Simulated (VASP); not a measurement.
Set up this calculation in VASP 6.6.1, as the native input.

```
Task                   : single point
Functional             : r2SCAN
Potentials or basis    : VASP PAW PBE potentials, release 64 (Li_sv, F)
Cutoff                 : 830 eV
k mesh                 : 10 × 10 × 10
Occupations            : gaussian, width 0.01 eV
Spin                   : no spin polarisation
Dipole correction      : no
Further INCAR settings : ALGO = Normal; EDIFF = 1e-06; NBANDS = 12
```

Crystal: LiF.

```
Li F
1.0
     0.00000    1.98492    1.98492
     1.98492    0.00000    1.98492
     1.98492    1.98492    0.00000
Li F
1 1
Direct
  0.00000 0.00000 0.00000
  0.50000 0.50000 0.50000
```

These files were run (other wordings do the same):

POSCAR

```
LiF
1.0
    0.0000000000      1.9849237606      1.9849237606
    1.9849237606      0.0000000000      1.9849237606
    1.9849237606      1.9849237606      0.0000000000
Li F
1 1
Direct
    0.0000000000      0.0000000000      0.0000000000
    0.5000000000      0.5000000000      0.5000000000
```

INCAR.step1

```
SYSTEM = LiF
ALGO = Normal
EDIFF = 1E-5
ENCUT = 830
GGA = PE
GGA_COMPAT = .FALSE.
ISMEAR = 0
LASPH = .TRUE.
LCHARG = .FALSE.
LREAL = .FALSE.
LWAVE = .TRUE.
NBANDS = 12
NELM = 120
PREC = Accurate
SIGMA = 0.01
```

INCAR.step2

```
SYSTEM = LiF
ALGO = Normal
EDIFF = 1E-6
ENCUT = 830
GGA_COMPAT = .FALSE.
ISIF = 2
ISMEAR = 0
ISTART = 1
LASPH = .TRUE.
LCHARG = .FALSE.
LMIXTAU = .TRUE.
LREAL = .FALSE.
LWAVE = .FALSE.
METAGGA = R2SCAN
NBANDS = 12
NELM = 120
PREC = Accurate
SIGMA = 0.01
```

KPOINTS

```
k-points
0
G
  10 10 10
  0 0 0
```

Potentials or basis: VASP PAW PBE potentials, release 64 (Li_sv, F).

Command:

```console
$ cat potpaw_PBE.64/Li_sv/POTCAR potpaw_PBE.64/F/POTCAR > POTCAR
$ cp INCAR.step1 INCAR
$ mpirun -np 1 vasp_std > vasp.out
$ cp INCAR.step2 INCAR
$ mpirun -np 1 vasp_std > vasp.out
```

It gave:

The pressure is 0.7 GPa and the band gap on the k mesh is 10.70 eV.

Caveat: the PAW data sets were made with another functional, which shifts forces and pressure a little.

It took 79 s on 1 thread of Intel(R) Xeon(R) Processor (Emerald Rapids) (shared host), peak memory 0.16 GiB.
